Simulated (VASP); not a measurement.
# Li4GaGe2 (R3m) in VASP: single point with PBE

Aim: the single point of Li4GaGe2 with PBE.

Program: VASP 6.6.1. These are calculated values, not measurements. Logs are shortened: lines on timing, memory, paths and dates and some standing lists are left out, and cuts for length are marked.

## 1. The cell of the first run

It takes space group R3m (No. 160, trigonal). The conventional cell has a = 4.679 Å, b = 4.679 Å, c = 19.219 Å, α = 90.00°, β = 90.00°, γ = 120.00°. Ge (site symmetry 3m) has 10 Li at 2.58 to 3.27 Å and 1 Ge at 2.70 Å and 3 Ga at 2.87 Å within 3.4 Å. Within 3.6 Å of Ge (site symmetry 3m) lie 1 Ge at 2.70 Å and 1 Ga at 2.73 Å and 12 Li at 2.93 to 3.32 Å. Within 3.3 Å of Ga (site symmetry 3m) lie 10 Li at 2.45 to 3.21 Å and 4 Ge at 2.73 to 2.87 Å. Within 3.4 Å of Li (site symmetry 3m) lie 5 Li at 2.60 to 3.09 Å and 3 Ga at 2.84 Å and 6 Ge at 3.27 to 3.28 Å. Li (site symmetry 3m) has 5 Li at 2.60 to 3.07 Å and 6 Ge at 2.81 to 3.32 Å and 3 Ga at 3.21 Å within 3.4 Å. Within 3.2 Å of Li (site symmetry 3m) lie 1 Ga at 2.45 Å and 4 Li at 2.79 to 3.09 Å and 6 Ge at 2.97 to 3.08 Å. Li (site symmetry 3m) has 4 Ge at 2.58 to 2.93 Å and 4 Li at 2.80 to 3.07 Å and 3 Ga at 3.14 Å within 3.4 Å.

## 2. Single point, PBE

File INCAR:

```
  PREC = Accurate
  ENCUT = 520
  EDIFF = 1E-6
  ISMEAR = 0
  SIGMA = 0.2982
  LREAL = F
  LASPH = T
  NELM = 100
  ALGO = Normal
  ISIF = 2
  LWAVE = F
  LCHARG = T
  GGA = PE
  LELF = T
  LVHAR = T
  NBANDS = 36
```

File KPOINTS:

```
regular mesh
0
Gamma
  8 8 8
```

File POSCAR:

```
Li4GaGe2
1.0
    4.6792210000      0.0000000000      0.0000000000
   -2.3396110000      4.0523320000      0.0000000000
   -2.3396110000      1.3507770000      6.4062940000
Ge Ga Li
2 1 4
Direct
    0.4069500000      0.5930500000      0.2208500000
    0.2664500000      0.7335500000      0.7993500000
    0.1244000000      0.8756000000      0.3732000000
    0.8360000000      0.1640000000      0.5080000000
    0.7006000000      0.2994000000      0.1018000000
    0.9967000000      0.0033000000      0.9901000000
    0.5410000000      0.4590000000      0.6230000000
```

Potentials or basis: VASP PAW PBE potentials, release 64 (Ge_d, Ga_d, Li_sv).

The run is started by

```console
> cat potpaw_PBE.64/Ge_d/POTCAR potpaw_PBE.64/Ga_d/POTCAR potpaw_PBE.64/Li_sv/POTCAR > POTCAR
> mpirun -np 1 vasp_std > vasp.out
```

OUTCAR:

```text
PREC = Accurate
   ENCUT = 520
   EDIFF = 1E-6
   ISMEAR = 0
   LREAL = F
   LASPH = T
   NELM = 100
   ISIF = 2
   GGA = PE

 ion  position               nearest neighbor table
   1  0.407  0.593  0.221-   7 2.58   2 2.70   3 2.87   3 2.87   3 2.87
   2  0.266  0.734  0.799-   1 2.70   3 2.73
   3  0.124  0.876  0.373-   6 2.45   2 2.73   1 2.87   1 2.87   1 2.87
   4  0.836  0.164  0.508-   5 2.60
   5  0.701  0.299  0.102-   4 2.60
   6  0.997  0.003  0.990-   3 2.45
   7  0.541  0.459  0.623-   1 2.58

  LATTYP: Found a trigonal (rhomboedric) cell.
 ALAT       =     6.9526240334
 COS(alpha) =     0.7735247101

  Lattice vectors:

 A1 = (  -2.3396110000,   1.3507770000,   6.4062940000)
 A2 = (  -0.0000000000,  -2.7015550000,   6.4062940000)
 A3 = (   2.3396100000,   1.3507770000,   6.4062940000)

Analysis of symmetry for initial positions (statically):
=====================================================================
 Subroutine PRICEL returns:
 Original cell was already a primitive cell.

 Routine SETGRP: Setting up the symmetry group for a
 trigonal (rhombohedral) supercell.

 Subroutine GETGRP returns: Found  6 space group operations
 (whereof  6 operations were pure point group operations)
 out of a pool of 12 trial point group operations.

The static configuration has the point symmetry C_3v.

Analysis of symmetry for dynamics (positions and initial velocities):
=====================================================================
 Subroutine PRICEL returns:
 Original cell was already a primitive cell.

 Routine SETGRP: Setting up the symmetry group for a
 trigonal (rhombohedral) supercell.

 Subroutine GETGRP returns: Found  6 space group operations
 (whereof  6 operations were pure point group operations)
 out of a pool of 12 trial point group operations.

The dynamic configuration has the point symmetry C_3v.

 Subroutine INISYM returns: Found  6 space group operations
 (whereof  6 operations are pure point group operations),
 and found     1 'primitive' translations

----------------------------------------------------------------------------------------

                                     Primitive cell

  volume of cell :     121.4746

  direct lattice vectors                    reciprocal lattice vectors
     4.679221000  0.000000000  0.000000000     0.213710786  0.123385771  0.052032180
    -2.339611000  4.052332000  0.000000000     0.000000000  0.246771489 -0.052032150
    -2.339611000  1.350777000  6.406294000     0.000000000  0.000000000  0.156096489

  length of vectors
     4.679221000  4.679227957  6.952624033     0.252197733  0.252197368  0.156096489

  position of ions in fractional coordinates (direct lattice)
     0.406950000  0.593050000  0.220850000
     0.266450000  0.733550000  0.799350000
     0.124400000  0.875600000  0.373200000
     0.836000000  0.164000000  0.508000000
     0.700600000  0.299400000  0.101800000
     0.996700000  0.003300000  0.990100000
     0.541000000  0.459000000  0.623000000

  ion indices of the primitive-cell ions
   primitive index   ion index
                 1           1
                 2           2
                 3           3
                 4           4
                 5           5
                 6           6
                 7           7

----------------------------------------------------------------------------------------

 KPOINTS: regular mesh

Automatic generation of k-mesh.
 Grid dimensions read from file:
 generate k-points for:    8    8    8

 Generating k-lattice:

  Cartesian coordinates                     Fractional coordinates (reciprocal lattice)
     0.026713848  0.015423221  0.006504023     0.125000000 -0.000000000 -0.000000000
     0.000000000  0.030846436 -0.006504019     0.000000000  0.125000000  0.000000000
     0.000000000  0.000000000  0.019512061     0.000000000  0.000000000  0.125000000

  Length of vectors
     0.031524717  0.031524671  0.019512061

  Shift w.r.t. Gamma in fractional coordinates (k-lattice)
     0.000000000  0.000000000  0.000000000

 Subroutine IBZKPT returns following result:
 ===========================================

 Found     65 irreducible k-points:

 Following reciprocal coordinates:
            Coordinates               Weight
  0.000000  0.000000  0.000000      1.000000
  0.125000 -0.000000  0.000000      6.000000
  0.250000 -0.000000  0.000000      6.000000
  0.375000 -0.000000  0.000000      6.000000
  0.500000 -0.000000  0.000000      3.000000
  0.125000  0.125000 -0.000000      6.000000
[... 16 lines left out ...]
  0.125000 -0.000000  0.125000      6.000000
  0.250000 -0.000000  0.125000      6.000000
 [... further k-points ...]
   k-points           NKPTS =     65   k-points in BZ     NKDIM =     65   number of bands    NBANDS=     36
   number of dos      NEDOS =    301   number of ions     NIONS =      7
   total plane-waves  NPLWV =  69984
   dimension x,y,z NGX =    36 NGY =   36 NGZ =   54
   dimension x,y,z NGXF=    72 NGYF=   72 NGZF=  108
   ions per type =               2   1   4
   NGX,Y,Z   is equivalent  to a cutoff of  12.79, 12.79, 12.91 a.u.
   NGXF,Y,Z  is equivalent  to a cutoff of  25.58, 25.58, 25.82 a.u.
 SYSTEM =  unknown system
   PREC   = accura    normal or accurate (medium, high low for compatibility)
   ISTART =      0    job   : 0-new  1-cont  2-samecut
   ICHARG =      2    charge: 1-file 2-atom 10-const
   ISPIN  =      1    spin polarized calculation?
   LNONCOLLINEAR =      F non collinear calculations
   LSORBIT =      F    spin-orbit coupling
   LASPH  =      T    aspherical Exc in radial PAW
   ENCUT  =  520.0 eV  38.22 Ry    6.18 a.u.   8.70  8.70 12.93*2*pi/ulx,y,z
   NELM   =    100;   NELMIN=  2; NELMDL= -5     # of ELM steps
   EDIFF  = 0.1E-05   stopping-criterion for ELM
   LREAL  =      F    real-space projection
   EDIFFG = 0.1E-04   stopping-criterion for IOM
   NSW    =      0    number of steps for IOM
   IBRION =     -1    ionic relax: 0-MD 1-quasi-New 2-CG
   NFREE  =      0    steps in history (QN), initial steepest desc. (CG)
   ISIF   =      2    stress and relaxation
   ISYM   =      2    0-nonsym 1-usesym 2-fastsym
   POTIM  = 0.5000    time-step for ionic-motion
   TEBEG  =    0.0;   TEEND  =   0.0 temperature during run
   PSTRESS=    0.0 pullay stress
   NELECT =      53.0000    total number of electrons
   NUPDOWN=      -1.0000    fix difference up-down
   EMIN   =  10.00;   EMAX   =-10.00  energy-range for DOS
   EFERMI =   0.00;   METHOD = LEGACY
   ISMEAR =     0;   SIGMA  =   0.30  broadening in eV -4-tet -1-fermi 0-gaus
   EFERMI_NEDOS =   21; number of points for ismear=-14 and -15
   IALGO  =     38    algorithm
   IMIX   =      4    mixing-type and parameters
     AMIX     =   0.40;   BMIX     =  1.00
     AMIX_MAG =   1.60;   BMIX_MAG =  1.00
  volume/ion in A,a.u.               =      17.35       117.11
  Fermi-wavevector in a.u.,A,eV,Ry     =   1.241667  2.346410 20.976589  1.541736
  Thomas-Fermi vector in A             =   2.376054
   LORBIT       =      0    0 simple, 1 ext, 2 COOP (PROOUT), +10 PAW based schemes
   GGA     = PE    functional components
   LHFCALC =     F    Hartree Fock is set to
   AEXX    =    0.0000 exact exchange contribution
   IVDW    =     0    specifies the selected vdW correction
   LEPSILON=     F    determine dielectric tensor
   LRPA    =     F    only Hartree local field effects (RPA)
 non-spin polarized calculation
 Gauss-broadening in eV      SIGMA  =   0.30
  energy-cutoff  :      520.00
  volume of cell :      121.47
 maximum number of plane-waves:      3292
   NGX = 17   NGY = 17   NGZ = 25

 number of electron      52.9999986 magnetization

 Free energy of the ion-electron system (eV)
  ---------------------------------------------------
  ext. energy  EPLUGINS =         0.00000000
  ---------------------------------------------------
  free energy    TOTEN  =       -21.02008436 eV

  energy without entropy =      -20.89202854  energy(sigma->0) =      -20.95605645

 E-fermi :   3.6986     XC(G=0):  -9.2434

 val. band max:        3.6965787089   @ k =   0.1250   0.5000   0.1250
 cond. band min:       3.7010971558   @ k =   0.1250  -0.3750   0.1250
 fundamental gap:      0.0045184468
 Fermi energy:         3.6985771280

 k-point     1 :       0.0000    0.0000    0.0000
  band No.  band energies     occupation
      1     -43.2472      2.00000
      2     -43.2031      2.00000
      3     -42.8939      2.00000
      4     -42.7453      2.00000
      5     -20.8667      2.00000
      6     -20.8638      2.00000
[... 28 lines left out ...]
     35       7.8046      0.00000
     36       9.4807      0.00000

 k-point     2 :       0.1250   -0.0000    0.0000
  band No.  band energies     occupation
      1     -43.2471      2.00000
      2     -43.2030      2.00000
      3     -42.8940      2.00000
      4     -42.7454      2.00000
      5     -20.8667      2.00000
      6     -20.8638      2.00000
[... 28 lines left out ...]
     35       8.2616      0.00000
     36       8.8779      0.00000

 k-point     3 :       0.2500   -0.0000    0.0000
  band No.  band energies     occupation
      1     -43.2470      2.00000
      2     -43.2029      2.00000
      3     -42.8941      2.00000
      4     -42.7455      2.00000
      5     -20.8665      2.00000
      6     -20.8637      2.00000
[... 28 lines left out ...]
     35       8.5610      0.00000
     36       9.5076      0.00000
[... 742 lines left out ...]
 k-point    23 :       0.1250   -0.0000    0.1250
  band No.  band energies     occupation
      1     -43.2471      2.00000
      2     -43.2030      2.00000
      3     -42.8940      2.00000
      4     -42.7454      2.00000
      5     -20.8667      2.00000
      6     -20.8638      2.00000
[... 28 lines left out ...]
     35       8.2602      0.00000
     36       9.0799      0.00000

 k-point    24 :       0.2500   -0.0000    0.1250
  band No.  band energies     occupation
      1     -43.2470      2.00000
      2     -43.2029      2.00000
      3     -42.8941      2.00000
      4     -42.7454      2.00000
      5     -20.8665      2.00000
      6     -20.8637      2.00000
[... 28 lines left out ...]
     35       9.2337      0.00000
     36       9.6833      0.00000

 [... further k-points ...]
[... 5 lines left out ...]
  --------------------------------------------------------------------------------------
  -------------------------------------------------------------------------------------
  Total       -2.3392208     -2.3392297      1.8529316      0.0000003     -0.0000001     -0.0000001
  in kB      -30.8529256    -30.8530435     24.4390620      0.0000038     -0.0000013     -0.0000013
  external PRESSURE =     -12.4223023 kB  Pullay stress =       0.0000000 kB

 VOLUME and BASIS-vectors are now :
 -----------------------------------------------------------------------------
  energy-cutoff  :      520.00
  volume of cell :      121.47
      direct lattice vectors                 reciprocal lattice vectors
     4.679221000  0.000000000  0.000000000     0.213710786  0.123385771  0.052032180
    -2.339611000  4.052332000  0.000000000     0.000000000  0.246771489 -0.052032150
    -2.339611000  1.350777000  6.406294000     0.000000000  0.000000000  0.156096489

 POSITION                                       TOTAL-FORCE (eV/Angst)
 -----------------------------------------------------------------------------------
     -0.00000      2.70155      1.41483         0.000000      0.000000     -0.235133
     -2.33961      4.05233      5.12087         0.000000      0.000000     -0.194280
     -2.33961      4.05233      2.39083        -0.000000     -0.000000      0.810626
      2.33961      1.35078      3.25440        -0.000000     -0.000000      0.513198
      2.33961      1.35078      0.65216         0.000000      0.000000     -0.533638
      2.33961      1.35078      6.34287         0.000000      0.000000     -1.013676
     -0.00000      2.70155      3.99112        -0.000000     -0.000000      0.652902
 -----------------------------------------------------------------------------------
    total drift:                                0.000174     -0.000097     -0.000192

  FREE ENERGIE OF THE ION-ELECTRON SYSTEM (eV)
  ---------------------------------------------------
  free  energy   TOTEN  =       -21.0200843612 eV

  energy  without entropy=      -20.8920285368  energy(sigma->0) =      -20.95605645
```

Wall time 5.2 min (1 thread of Intel Xeon Platinum 8259CL at 2.50GHz (Skylake/Cascade Lake), shared host); peak memory 0.42 GiB.

What came out:

* Free energy: -21.0201 eV
* Largest force: 1.014 eV/Å
* Band gap on the k mesh: zero (an odd number of electrons rules out a gap without spin polarisation)

Forces in eV/Å, atoms in the order of the input:
```
Ge   0.000  0.000 -0.235
Ge   0.000  0.000 -0.194
Ga   0.000  0.000  0.811
Li   0.000  0.000  0.513
Li   0.000  0.000 -0.534
Li   0.000  0.000 -1.014
Li   0.000  0.000  0.653
```

Levels at points of the mesh, in eV from the Fermi level:
```
           k point  band 22  band 23  band 24  band 25  band 26  band 27  band 28  band 29  band 30  band 31
(0.00, 0.00, 0.00)    -5.47    -1.30    -1.13    -1.13    -0.20    -0.20     1.52     1.52     1.55     2.93
(0.50, 0.00, 0.00)    -6.35    -3.76    -2.55    -2.21    -1.11    -0.29    -0.09     1.76     3.77     3.92
(0.50, 0.50, 0.00)    -5.85    -3.21    -2.94    -1.80    -1.58     0.06     0.40     1.87     2.19     3.39
(0.00, 0.00, 0.50)    -2.93    -1.90    -1.49    -1.49    -0.62     0.61     0.61     1.31     1.31     2.01
```

Caveat: the cutoff is under 1.25 times the usual one of these potentials, so pressure, stress and relaxed cells hold a basis-set (Pulay) error; so wide a smearing shifts energies and pressures; forces of over 1 eV/Å act on the atoms, so gaps and moduli don't describe the material at rest.
